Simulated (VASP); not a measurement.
# Te2Mo (P6_3/mmc) in VASP: single point with PBEsol

Aim: the single point of Te2Mo with PBEsol.

All numbers are computed with VASP 6.6.1; they aren't measurements. Logs are shortened: lines on timing, memory, paths and dates and some standing lists are left out, and cuts for length are marked.

**What was measured.**

“Broadband infrared study of pressure-tunable Fano resonance and metallization transition in 2H-MoTe2”, 2022, pmc:9569381 quotes, for a bulk crystal of Te2Mo at 300 K: band gap 0.88 ± 0.05 eV (indirect).

How close the calculation comes is told below.

### Step 1. The cell of the first run

It takes space group P6_3/mmc (No. 194, hexagonal). Conventional cell: a = 3.518 Å, b = 3.518 Å, c = 13.974 Å, α = 90.00°, β = 90.00°, γ = 120.00°. Within 3.7 Å of Te (site symmetry 3m) lie 3 Mo at 2.72 Å and 7 Te at 3.52 to 3.61 Å. Within 3.6 Å of Mo (site symmetry -6m2) lie 6 Te at 2.72 Å and 6 Mo at 3.52 Å.

### Step 2. Single point, PBEsol, collinear spin

Input file INCAR:

```
PREC = Accurate
ENCUT = 500
EDIFF = 1E-6
ISMEAR = 0
SIGMA = 0.05
LREAL = F
LASPH = T
NELM = 200
ALGO = Normal
ISIF = 2
LWAVE = F
LCHARG = F
ISPIN = 2
MAGMOM = 0 0 0 0 2 2
LORBIT = 11
LMAXMIX = 4
GGA = PS
NBANDS = 39
GGA_COMPAT = F
```

Input file KPOINTS:

```
regular mesh
0
Gamma
  6 6 2
```

Input file POSCAR:

```
Te2Mo
1.0
    3.5181997400      0.0000000000      0.0000000000
   -1.7590998700      3.0468503500      0.0000000000
    0.0000000000      0.0000000000     13.9735999500
Te Mo
4 2
Direct
    0.3333333333      0.6666666667      0.6210000000
    0.6666666667      0.3333333333      0.1210000000
    0.3333333333      0.6666666667      0.8790000000
    0.6666666667      0.3333333333      0.3790000000
    0.3333333333      0.6666666667      0.2500000000
    0.6666666667      0.3333333333      0.7500000000
```

Potentials or basis: VASP PAW PBE potentials, release 64 (Te, Mo_sv).

Command:

```
> cat potpaw_PBE.64/Te/POTCAR potpaw_PBE.64/Mo_sv/POTCAR > POTCAR
> mpirun -np 1 vasp_std > vasp.out
```

OUTCAR:

```text
PREC = Accurate
   ENCUT = 500
   EDIFF = 1E-6
   ISMEAR = 0
   LREAL = F
   LASPH = T
   NELM = 200
   ISIF = 2
   ISPIN = 2
   LORBIT = 11
   GGA = PS

 ion  position               nearest neighbor table
   1  0.333  0.667  0.621-   6 2.72   6 2.72   6 2.72   3 3.61
   2  0.667  0.333  0.121-   5 2.72   5 2.72   5 2.72   4 3.61
   3  0.333  0.667  0.879-   6 2.72   6 2.72   6 2.72   1 3.61
   4  0.667  0.333  0.379-   5 2.72   5 2.72   5 2.72   2 3.61
   5  0.333  0.667  0.250-   2 2.72   4 2.72   2 2.72   4 2.72   2 2.72   4 2.72
   6  0.667  0.333  0.750-   1 2.72   3 2.72   1 2.72   3 2.72   1 2.72   3 2.72

  LATTYP: Found a hexagonal cell.
 ALAT       =     3.5181997400
 C/A-ratio  =     3.9718040426

  Lattice vectors:

 A1 = (   3.5181997400,   0.0000000000,   0.0000000000)
 A2 = (  -1.7590998700,   3.0468503500,   0.0000000000)
 A3 = (   0.0000000000,   0.0000000000,  13.9735999500)

Analysis of symmetry for initial positions (statically):
=====================================================================
 Subroutine PRICEL returns:
 Original cell was already a primitive cell.

 Routine SETGRP: Setting up the symmetry group for a
 hexagonal supercell.

 Subroutine GETGRP returns: Found 24 space group operations
 (whereof 12 operations were pure point group operations)
 out of a pool of 24 trial point group operations.

The static configuration has the point symmetry D_3d.
 The point group associated with its full space group is D_6h.

Analysis of symmetry for dynamics (positions and initial velocities):
=====================================================================
 Subroutine PRICEL returns:
 Original cell was already a primitive cell.

 Routine SETGRP: Setting up the symmetry group for a
 hexagonal supercell.

 Subroutine GETGRP returns: Found 24 space group operations
 (whereof 12 operations were pure point group operations)
 out of a pool of 24 trial point group operations.

The dynamic configuration has the point symmetry D_3d.
 The point group associated with its full space group is D_6h.

Analysis of structural, dynamic, and magnetic symmetry:
=====================================================================
 Subroutine PRICEL returns:
 Original cell was already a primitive cell.

 Routine SETGRP: Setting up the symmetry group for a
 hexagonal supercell.

 Subroutine GETGRP returns: Found 24 space group operations
 (whereof 12 operations were pure point group operations)
 out of a pool of 24 trial point group operations.

The overall configuration has the point symmetry D_3d.
 The point group associated with its full space group is D_6h.

 Subroutine INISYM returns: Found 24 space group operations
 (whereof 12 operations are pure point group operations),
 and found     1 'primitive' translations

----------------------------------------------------------------------------------------

                                     Primitive cell

  volume of cell :     149.7890

  direct lattice vectors                    reciprocal lattice vectors
     3.518199740  0.000000000  0.000000000     0.284236278  0.164103892  0.000000000
    -1.759099870  3.046850350  0.000000000     0.000000000  0.328207783  0.000000000
     0.000000000  0.000000000 13.973599950     0.000000000  0.000000000  0.071563520

  length of vectors
     3.518199740  3.518199740 13.973599950     0.328207783  0.328207783  0.071563520

  position of ions in fractional coordinates (direct lattice)
     0.333333333  0.666666667  0.621000000
     0.666666667  0.333333333  0.121000000
     0.333333333  0.666666667  0.879000000
     0.666666667  0.333333333  0.379000000
     0.333333333  0.666666667  0.250000000
     0.666666667  0.333333333  0.750000000

  ion indices of the primitive-cell ions
   primitive index   ion index
                 1           1
                 2           2
                 3           3
                 4           4
                 5           5
                 6           6

----------------------------------------------------------------------------------------

 KPOINTS: regular mesh

Automatic generation of k-mesh.
 Grid dimensions read from file:
 generate k-points for:    6    6    2

 Generating k-lattice:

  Cartesian coordinates                     Fractional coordinates (reciprocal lattice)
     0.047372713  0.027350649  0.000000000     0.166666667 -0.000000000  0.000000000
     0.000000000  0.054701297  0.000000000     0.000000000  0.166666667  0.000000000
     0.000000000  0.000000000  0.035781760     0.000000000  0.000000000  0.500000000

  Length of vectors
     0.054701297  0.054701297  0.035781760

  Shift w.r.t. Gamma in fractional coordinates (k-lattice)
     0.000000000  0.000000000  0.000000000

 Subroutine IBZKPT returns following result:
 ===========================================

 Found     14 irreducible k-points:

 Following reciprocal coordinates:
            Coordinates               Weight
  0.000000  0.000000  0.000000      1.000000
  0.166667  0.000000  0.000000      6.000000
  0.333333  0.000000  0.000000      6.000000
  0.500000  0.000000  0.000000      3.000000
  0.166667  0.166667  0.000000      6.000000
  0.333333  0.166667  0.000000     12.000000
  0.333333  0.333333  0.000000      2.000000
  0.000000  0.000000  0.500000      1.000000
  0.166667  0.000000  0.500000      6.000000
  0.333333  0.000000  0.500000      6.000000
  0.500000  0.000000  0.500000      3.000000
  0.166667  0.166667  0.500000      6.000000
  0.333333  0.166667  0.500000     12.000000
  0.333333  0.333333  0.500000      2.000000
   k-points           NKPTS =     14   k-points in BZ     NKDIM =     14   number of bands    NBANDS=     39
   number of dos      NEDOS =    301   number of ions     NIONS =      6
   total plane-waves  NPLWV =  84672
   dimension x,y,z NGX =    28 NGY =   28 NGZ =  108
   dimension x,y,z NGXF=    56 NGYF=   56 NGZF=  216
   ions per type =               4   2
   NGX,Y,Z   is equivalent  to a cutoff of  13.23, 13.23, 12.85 a.u.
   NGXF,Y,Z  is equivalent  to a cutoff of  26.46, 26.46, 25.70 a.u.
 SYSTEM =  unknown system
   PREC   = accura    normal or accurate (medium, high low for compatibility)
   ISTART =      0    job   : 0-new  1-cont  2-samecut
   ICHARG =      2    charge: 1-file 2-atom 10-const
   ISPIN  =      2    spin polarized calculation?
   LNONCOLLINEAR =      F non collinear calculations
   LSORBIT =      F    spin-orbit coupling
   LASPH  =      T    aspherical Exc in radial PAW
   ENCUT  =  500.0 eV  36.75 Ry    6.06 a.u.   6.41  6.41 25.48*2*pi/ulx,y,z
   NELM   =    200;   NELMIN=  2; NELMDL= -5     # of ELM steps
   EDIFF  = 0.1E-05   stopping-criterion for ELM
   LREAL  =      F    real-space projection
   EDIFFG = 0.1E-04   stopping-criterion for IOM
   NSW    =      0    number of steps for IOM
   IBRION =     -1    ionic relax: 0-MD 1-quasi-New 2-CG
   NFREE  =      0    steps in history (QN), initial steepest desc. (CG)
   ISIF   =      2    stress and relaxation
   ISYM   =      2    0-nonsym 1-usesym 2-fastsym
   POTIM  = 0.5000    time-step for ionic-motion
   TEBEG  =    0.0;   TEEND  =   0.0 temperature during run
   PSTRESS=    0.0 pullay stress
   NELECT =      52.0000    total number of electrons
   NUPDOWN=      -1.0000    fix difference up-down
   EMIN   =  10.00;   EMAX   =-10.00  energy-range for DOS
   EFERMI =   0.00;   METHOD = LEGACY
   ISMEAR =     0;   SIGMA  =   0.05  broadening in eV -4-tet -1-fermi 0-gaus
   EFERMI_NEDOS =   21; number of points for ismear=-14 and -15
   IALGO  =     38    algorithm
   IMIX   =      4    mixing-type and parameters
     AMIX     =   0.40;   BMIX     =  1.00
     AMIX_MAG =   1.60;   BMIX_MAG =  1.00
  volume/ion in A,a.u.               =      24.96       168.47
  Fermi-wavevector in a.u.,A,eV,Ry     =   1.150578  2.174277 18.011789  1.323829
  Thomas-Fermi vector in A             =   2.287241
   LORBIT       =     11    0 simple, 1 ext, 2 COOP (PROOUT), +10 PAW based schemes
   GGA     = PS    functional components
   LHFCALC =     F    Hartree Fock is set to
   AEXX    =    0.0000 exact exchange contribution
   IVDW    =     0    specifies the selected vdW correction
   LEPSILON=     F    determine dielectric tensor
   LRPA    =     F    only Hartree local field effects (RPA)
 spin polarized calculation
 Gauss-broadening in eV      SIGMA  =   0.05
  energy-cutoff  :      500.00
  volume of cell :      149.79
 maximum number of plane-waves:      3836
 NGX is ok and might be reduce to    28

 number of electron      51.9999997 magnetization       0.0009808

 Free energy of the ion-electron system (eV)
  ---------------------------------------------------
  ext. energy  EPLUGINS =         0.00000000
  ---------------------------------------------------
  free energy    TOTEN  =       -39.38753633 eV

  energy without entropy =      -39.38753633  energy(sigma->0) =      -39.38753633

 E-fermi :   8.3312     XC(G=0): -10.5811

 val. band max:        8.0162757624   @ k =   0.0000   0.0000   0.0000
 cond. band min:       8.8151967125   @ k =   0.1667   0.1667   0.0000
 fundamental gap:      0.7989209501
 Fermi energy:         8.3311673140

 spin component 1

 k-point     1 :       0.0000    0.0000    0.0000
  band No.  band energies     occupation
      1     -52.7206      1.00000
      2     -52.7206      1.00000
      3     -26.9191      1.00000
      4     -26.9191      1.00000
      5     -26.7851      1.00000
      6     -26.7851      1.00000
[... 30 lines left out ...]
     37      15.0827      0.00000
     38      15.5494      0.00000

 k-point     2 :       0.1667    0.0000    0.0000
  band No.  band energies     occupation
      1     -52.7182      1.00000
      2     -52.7181      1.00000
      3     -26.9117      1.00000
      4     -26.9117      1.00000
      5     -26.8183      1.00000
      6     -26.8183      1.00000
[... 30 lines left out ...]
     37      15.5314      0.00000
     38      15.6271      0.00000
[... 449 lines left out ...]
     37      14.7129      0.00000
     38      14.7129      0.00000

 k-point    14 :       0.3333    0.3333    0.5000
  band No.  band energies     occupation
      1     -52.7095      1.00000
      2     -52.7095      1.00000
      3     -26.8860      1.00000
      4     -26.8860      1.00000
      5     -26.8851      1.00000
      6     -26.8851      1.00000
[... 30 lines left out ...]
     37      13.7633      0.00000
     38      13.7633      0.00000
 Fermi energy:         8.3311673140

 spin component 2

 k-point     1 :       0.0000    0.0000    0.0000
  band No.  band energies     occupation
      1     -52.7208      1.00000
      2     -52.7207      1.00000
      3     -26.9192      1.00000
      4     -26.9192      1.00000
      5     -26.7852      1.00000
      6     -26.7852      1.00000
[... 30 lines left out ...]
     37      15.0829      0.00000
     38      15.5497      0.00000

 k-point     2 :       0.1667    0.0000    0.0000
  band No.  band energies     occupation
      1     -52.7183      1.00000
      2     -52.7183      1.00000
      3     -26.9119      1.00000
      4     -26.9118      1.00000
      5     -26.8184      1.00000
      6     -26.8184      1.00000
[... 30 lines left out ...]
     37      15.5316      0.00000
     38      15.6274      0.00000
[... 449 lines left out ...]
     37      14.7131      0.00000
     38      14.7131      0.00000

 k-point    14 :       0.3333    0.3333    0.5000
  band No.  band energies     occupation
      1     -52.7096      1.00000
      2     -52.7096      1.00000
      3     -26.8861      1.00000
      4     -26.8861      1.00000
      5     -26.8852      1.00000
      6     -26.8852      1.00000
[... 30 lines left out ...]
     37      13.7634      0.00000
     38      13.7634      0.00000
 [bands above 38 left out]

------------------------ aborting loop because EDIFF is reached ----------------------------------------

  FORCE on cell =-STRESS in cart. coord.  units (eV):
  Direction    XX          YY          ZZ          XY          YZ          ZX
  --------------------------------------------------------------------------------------
  -------------------------------------------------------------------------------------
  Total       -1.1223598     -1.1223598     -0.4661431     -0.0000000     -0.0000000      0.0000000
  in kB      -12.0050171    -12.0050171     -4.9859733     -0.0000000     -0.0000000      0.0000000
  external PRESSURE =      -9.6653358 kB  Pullay stress =       0.0000000 kB

 VOLUME and BASIS-vectors are now :
 -----------------------------------------------------------------------------
  energy-cutoff  :      500.00
  volume of cell :      149.79
      direct lattice vectors                 reciprocal lattice vectors
     3.518199740  0.000000000  0.000000000     0.284236278  0.164103892  0.000000000
    -1.759099870  3.046850350  0.000000000     0.000000000  0.328207783  0.000000000
     0.000000000  0.000000000 13.973599950     0.000000000  0.000000000  0.071563520

 POSITION                                       TOTAL-FORCE (eV/Angst)
 -----------------------------------------------------------------------------------
     -0.00000      2.03123      8.67761         0.000000     -0.000000      0.056953
      1.75910      1.01562      1.69081         0.000000      0.000000      0.056953
     -0.00000      2.03123     12.28279         0.000000     -0.000000     -0.056953
      1.75910      1.01562      5.29599         0.000000     -0.000000     -0.056953
     -0.00000      2.03123      3.49340         0.000000      0.000000      0.000000
      1.75910      1.01562     10.48020        -0.000000     -0.000000      0.000000
 -----------------------------------------------------------------------------------
    total drift:                               -0.000000      0.000000     -0.000000

  FREE ENERGIE OF THE ION-ELECTRON SYSTEM (eV)
  ---------------------------------------------------
  free  energy   TOTEN  =       -39.3875363323 eV

  energy  without entropy=      -39.3875363323  energy(sigma->0) =      -39.38753633

 total charge

# of ion       s       p       d       tot
------------------------------------------
    1        1.386   1.969   0.065   3.420
    2        1.386   1.969   0.065   3.420
    3        1.386   1.969   0.065   3.420
    4        1.386   1.969   0.065   3.420
    5        2.257   6.146   3.993  12.396
    6        2.257   6.146   3.993  12.396
--------------------------------------------------
tot         10.059  20.169   8.244  38.472

 magnetization (x)

# of ion       s       p       d       tot
------------------------------------------
    1        0.000   0.000   0.000   0.000
    2        0.000   0.000   0.000   0.000
    3        0.000   0.000   0.000   0.000
    4        0.000   0.000   0.000   0.000
    5       -0.000  -0.000  -0.000  -0.000
    6       -0.000  -0.000  -0.000  -0.000
--------------------------------------------------
tot          0.000   0.000  -0.000  -0.000
```

Wall time 3.9 min (1 thread of Intel Xeon Platinum 8259CL at 2.50GHz (Skylake/Cascade Lake), shared host); peak memory 0.4 GiB.

Results:

```yaml
Free_energy: -39.3875 eV
Pressure: -1.0 GPa
Largest_force: 0.057 eV/Å
Band_gap_on_the_k_mesh: 0.80 eV (least direct gap 1.03 eV)
Net_moment: 0.00 μB per cell
Valence_electrons_inside_the_program's_atomic_spheres: Te 3.42; Mo 12.40
```

Forces on the atoms (eV/Å):
```
Te   0.000  0.000  0.057
Te   0.000  0.000  0.057
Te   0.000  0.000 -0.057
Te   0.000  0.000 -0.057
Mo   0.000  0.000  0.000
Mo   0.000  0.000  0.000
```

Caveat: the PAW data sets were made with another functional, which shifts forces and pressure a little; spin-orbit coupling is left out, which moves the levels of the heavy elements; this functional lacks dispersion, which binds layers or chains, so the pressure and a relaxed spacing across them are unreliable.

### Step 3. How close it comes

Step 2. Against the measured gap of Te2Mo, 0.88 eV (indirect; 300 K; quoted in “Broadband infrared study of pressure-tunable Fano resonance and metallization transition in 2H-MoTe2”, 2022, pmc:9569381), the calculated 0.80 eV is off by -0.08 eV. Spin-orbit coupling on Mo, Te is left out. The value is that of PBEsol on a finite k mesh, which can miss the band edges, without temperature or zero-point motion. Semilocal functionals fall short of measured gaps as a rule.
